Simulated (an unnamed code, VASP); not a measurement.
**Ti in VASP and in the unnamed code**

Contents of INCAR:

```
SYSTEM = Ti
ALGO = Normal
EDIFF = 1E-6
ENCUT = 520
GGA = PE
ISIF = 2
ISMEAR = 0
ISPIN = 2
LASPH = .True.
LCHARG = .False.
LMAXMIX = 4
LORBIT = 11
LREAL = .False.
LWAVE = .False.
MAGMOM = 1
NBANDS = 16
NELM = 150
PREC = Accurate
SIGMA = 0.1
```

File KPOINTS:

```
k-points
0
Gamma
  6 6 6
  0 0 0
```

POSCAR

```
Ti
1.0
    2.7382641783      0.0000000000      0.0000000000
   -1.3691320891      2.3714063407      0.0000000000
    0.0000000000      0.0000000000      2.7152711686
Ti
1
Direct
    0.0000000000      0.0000000000      0.0000000000
```

Input for the unnamed code:

```yaml
crystal:
  lattice:
    - [2.7382641783, 0.0, 0.0]
    - [-1.3691320891, 2.3714063407, 0.0]
    - [0.0, 0.0, 2.7152711686]
  atoms:
    - { symbol: Ti, position: [0.0, 0.0, 0.0], spin: 1.0 }
basis:
  ecutwfc: 420
kpoints:
  mp_grid: { grid: [6, 6, 6] }
hamiltonian:
  xc: pbe
scf:
  occupations: { method: gaussian, width: 0.1 }
  lower_state_search: "off"
output:
  forces: true
  stress: true
  eigenvalues: true
  populations: true
magnetization:
  spin_polarized: true
```

Alike in both runs: task single point; functional PBE; k mesh 6 × 6 × 6; occupations gaussian, width 0.1 eV; collinear spin.

|  | VASP | unnamed code |
| --- | --- | --- |
| version | VASP 6.6.1 | unnamed code |
| potentials or method | VASP PAW PBE potentials, release 64 (Ti_sv) | scalar-relativistic, plane waves, PAW |
| plane-wave cutoff (eV) | 520 | 420 |
| valence electrons in the cell | 12 | 12 |

VASP gave:

```
gap on the k mesh at the Fermi level (eV)                     : none
pressure (GPa)                                                : -0.1
traceless stress, the component that is largest in VASP (GPa) : 1.01
net moment per atom (μB)                                      : 0.00
```

Problem. Estimate the unnamed code's values.

Solution. gap on the k mesh at the Fermi level (eV): none; pressure (GPa): 0.1; traceless stress, the component that is largest in VASP (GPa): 0.90; net moment per atom (μB): 0.00.

A gap of «none» marks a metal or a gap that the smearing closes. The unnamed code's warnings: seeded moment not kept.

The k mesh is coarse, so the values compare programs but aren't converged.

Time and hardware:

|  | VASP | unnamed code |
| --- | --- | --- |
| wall time | not given | 3.3 s |
| run on | 1 core | 1 thread |
| processor | AMD EPYC 9R45 (Zen 5) | Arm Neoverse N1 |
| launch command | `mpirun -np 1 vasp_std > vasp.out` | `dft run input.yaml --threads 1 --pin off --max-ram 2560MiB --backend cpu --events-out ev --progress --plain --runs-dir out` |

Each run was timed once on a shared host, so it is rough. A run may also have computed things that aren't shown. The unnamed code was a development build. These times show the scale of the cost.
